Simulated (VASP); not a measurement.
A run of VASP 6.6.1 is set up as follows.

INCAR

```
  ALGO = Normal
  DIPOL = 0.5 0.5 0.481
  EDIFF = 1E-6
  ENCUT = 400
  GGA = PE
  GGA_COMPAT = F
  IDIPOL = 3
  ISIF = 2
  ISMEAR = 0
  LASPH = T
  LCHARG = T
  LDIPOL = T
  LELF = T
  LREAL = F
  LVACPOTAV = T
  LVHAR = T
  LWAVE = F
  NBANDS = 48
  NELM = 120
  NELMDL = -8
  PREC = Accurate
  SIGMA = 0.04
```

The input KPOINTS:

```
k-points
0
Gamma
  6 6 1
```

POSCAR

```
Sb3As4
1.0
    7.0850829663      0.0000000000      0.0000000000
   -3.5425414831      6.1358618367      0.0000000000
    0.0000000000      0.0000000000     21.2500000000
As Sb
8 6
Direct
    0.1666666667      0.3333333333      0.3439730013
    0.1747301040      0.8355277197      0.3439940488
    0.6702083042      0.3320941786      0.3437390815
    0.6688521679      0.8272952077      0.3439869071
    0.3366884684      0.1697728196      0.4084898950
    0.3367387759      0.6654181521      0.4093959740
    0.8324951708      0.1608782867      0.4085033201
    0.8412096091      0.6655207378      0.4085418877
    0.6666670000      0.6666670000      0.5828761875
    0.3342269067      0.9980276528      0.5829444244
    1.0026702894      0.3346797104      0.5829256337
    0.3347797997      0.3322187511      0.6589696776
    0.9999067697      0.6662338237      0.6591165172
    0.6688684136      1.0009243327      0.6590140323
```

Potentials or basis: VASP PAW PBE potentials, release 64 (As, Sb).

Launch:

```bash
$ cat potpaw_PBE.64/As/POTCAR potpaw_PBE.64/Sb/POTCAR > POTCAR
$ mpirun -np 1 vasp_std > vasp.out
```

(1) What does it give for the band gap on the k mesh?

(2) Estimate the largest force.

Results:

(1) 1.12 eV (least direct gap 1.17 eV).

(2) 0.537 eV/Å.

Caveat: spin-orbit coupling is left out, which moves the levels of the heavy elements.

The PBE single point behind this (14 atoms in its input) took 49 min of wall time on one MPI rank of Intel Xeon 8259CL. The host was shared with other jobs, which can slow a run.
